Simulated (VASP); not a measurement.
Here is a VASP 6.6.1 calculation.

File INCAR:

```
SYSTEM = BN
PREC = Accurate
ENCUT = 600
EDIFF = 1E-6
ISMEAR = 0
SIGMA = 0.01
LREAL = .False.
LASPH = .True.
NELM = 120
ALGO = Normal
ISIF = 2
LWAVE = .False.
LCHARG = .True.
GGA = PE
LELF = .True.
LVHAR = .True.
NBANDS = 16
GGA_COMPAT = .False.
```

Contents of KPOINTS:

```
regular mesh
0
Gamma
  9 9 2
  0 0 0
```

POSCAR

```
BN
1.0
    2.5008381595      0.0000000000      0.0000000000
   -1.2504190798      2.1657893769      0.0000000000
    0.0000000000      0.0000000000      6.8931474372
B N
2 2
Direct
    0.3333333333      0.6666666667      0.2500000000
    0.6666666667      0.3333333333      0.7500000000
    0.6666666667      0.3333333333      0.2500000000
    0.3333333333      0.6666666667      0.7500000000
```

Potentials or basis: VASP PAW PBE potentials, release 64 (B, N).

Launch:

```bash
$ cat potpaw_PBE.64/B/POTCAR potpaw_PBE.64/N/POTCAR > POTCAR
$ mpirun -np 1 vasp_std > vasp.out
```

Problem. Predict the pressure.

Solution. 3.7 GPa.

Problem. What does it give for the band gap on the k mesh?

Solution. 4.45 eV (least direct gap 4.66 eV).

Stress tensor (GPa, compression positive):
```
4.73 0.00 0.00
0.00 4.73 0.00
0.00 0.00 1.68
```

Caveat: the k points lie up to 0.46 Å⁻¹ apart; this functional lacks dispersion, which binds layers or chains, so the pressure and a relaxed spacing across them are unreliable. A k mesh can miss the band edges.

Run time: the PBE single point behind this (4 atoms in its input) took 47 s of wall time on one MPI rank of AMD EPYC 7571. The host was shared, so the time is rough.
